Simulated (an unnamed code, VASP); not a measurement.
**One calculation of Ge, two programs**

```
Ge
1.0
     5.32899    0.00000    0.00000
     0.00000    5.32899    0.00000
     0.00000    0.00000    5.32899
Ge
8
Cartesian
  5.3290 5.3290 0.0000
  2.6645 2.6645 2.6645
  1.3322 0.0000 2.6645
  3.9967 0.0000 2.6645
  2.6645 1.3322 0.0000
  2.6645 3.9967 5.3290
  5.3290 2.6645 1.3322
  5.3290 2.6645 3.9967
```

Alike in both runs: functional PBEsol; k mesh 5 × 5 × 5; occupations fermi-dirac, width 0.1 eV; no spin polarisation.

The unnamed code relaxed the structure, and its values are those at the end. VASP's run is a single point on that final structure, the one shown.

|  | VASP | unnamed code |
| --- | --- | --- |
| version | VASP 6.6.1 | unnamed code |
| potentials or method | VASP PAW PBE potentials, release 64 (Ge_d) | plane waves (420 eV) with PAW, scalar-relativistic |
| plane-wave cutoff (eV) | 520 | 420 |
| valence electrons in the cell | 112 | 112 |

```tsv
	VASP	unnamed code	unnamed code less VASP
pressure (GPa)	-0.1	0.0	+0.12
```

VASP's potentials were made for PBE, not for PBEsol, and the unnamed code warns of the same on its side. The functional is the same, so the differences come from potentials, cutoffs and numerics.

Time and hardware:

|  | unnamed code | VASP |
| --- | --- | --- |
| wall time | 4.9 s | not given |
| run on | 4 threads | 1 core |
| processor | Arm Neoverse V2 | Intel Xeon 8259CL |
| launch command | `dft run input.yaml --threads 4 --pin off --max-ram 8192MiB --backend cpu --events-out ev --progress --plain --runs-dir out` | `mpirun -np 1 vasp_std > vasp.out` |

Each time is that of a single run on a host shared with other jobs, which can slow it. The unnamed code's time covers its whole relaxation, of 4 steps. The unnamed code was a development build.
